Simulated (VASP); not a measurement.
**HoAlTe3: relaxation of cell and atoms with PBE**

The system is HoAlTe3.

```
Ho Al Te
1.0
     6.34539    0.00000    0.00000
    -3.17270    5.49527    0.00000
     0.00000    0.00000    5.40949
Ho Al Te
1 1 3
Direct
  0.00000 0.00000 0.00000
  0.00000 0.00000 0.50000
  0.50000 0.00000 0.50000
  0.00000 0.50000 0.50000
  0.50000 0.50000 0.50000
```

* Program: VASP 6.6.1
* Task: relaxation of cell and atoms
* Functional: PBE
* Potentials or basis: VASP PAW PBE potentials, release 64 (Ho_3, Al, Te), 4f in core
* Cutoff: 500 eV
* k mesh: 6 × 6 × 8
* Occupations: gaussian, width 0.1 eV
* Spin: no spin polarisation
* Dipole correction: no
* Further INCAR settings: ALGO = Normal; EDIFF = 1e-07; IBRION = 2; EDIFFG = -0.01; NSW = 100; ISIF = 3

The relaxed volume is 37.75 Å³/atom. The relaxed cell is a = 6.306 Å, b = 6.306 Å, c = 5.480 Å, α = 90.00°, β = 90.00°, γ = 120.00° and the space group after relaxing (to 0.1 Å) is P6/mmm (No. 191). The energy gained by relaxing is 2.7 meV/atom and the ionic steps are 4. The pressure after relaxing is 0.0 GPa and the band gap on the k mesh is zero (bands 15 and 16 overlap by 1.68 eV).

The path:
```csv
step,energy change (eV),largest force (eV/Å),pressure (GPa),volume (Å³)
1,0.0000,0.0000,-0.10,188.63
2,-0.0131,0.0000,0.15,187.93
3,-0.0134,0.0000,0.12,188.01
4,-0.0136,0.0000,0.00,188.73
```

Final structure:
```
CELL_PARAMETERS angstrom
6.30635 0.00000 0.00000
-3.15318 5.46146 0.00000
0.00000 0.00000 5.47980
ATOMIC_POSITIONS crystal
Ho 0.00000 0.00000 0.00000
Al 0.00000 0.00000 0.50000
Te 0.50000 0.00000 0.50000
Te 0.00000 0.50000 0.50000
Te 0.50000 0.50000 0.50000
```

Levels at points of the mesh, in eV from the Fermi level:
| k point | band 13 | band 14 | band 15 | band 16 | band 17 | band 18 |
| --- | --- | --- | --- | --- | --- | --- |
| (0.00, 0.00, 0.00) | -0.74 | -0.39 | 0.39 | 0.39 | 1.08 | 1.08 |
| (0.50, 0.00, 0.00) | -1.62 | -1.21 | -0.80 | 0.32 | 1.11 | 1.12 |
| (0.00, 0.00, 0.50) | -1.43 | -1.24 | 1.25 | 1.25 | 1.41 | 1.56 |
| (0.50, 0.00, 0.50) | -1.62 | -1.45 | -1.42 | -0.12 | 0.19 | 0.76 |

Wall time 3.6 min on 1 thread of Intel(R) Xeon(R) 6975P-C (Granite Rapids), with other jobs on the host, peak memory 0.39 GiB.

Caveat: spin-orbit coupling is left out, which moves the levels of the heavy elements; the 4f electrons are frozen in the core, so they carry no moment and show no levels. Spin polarisation is off, so any magnetic state and its effect on volume and gap are missing.
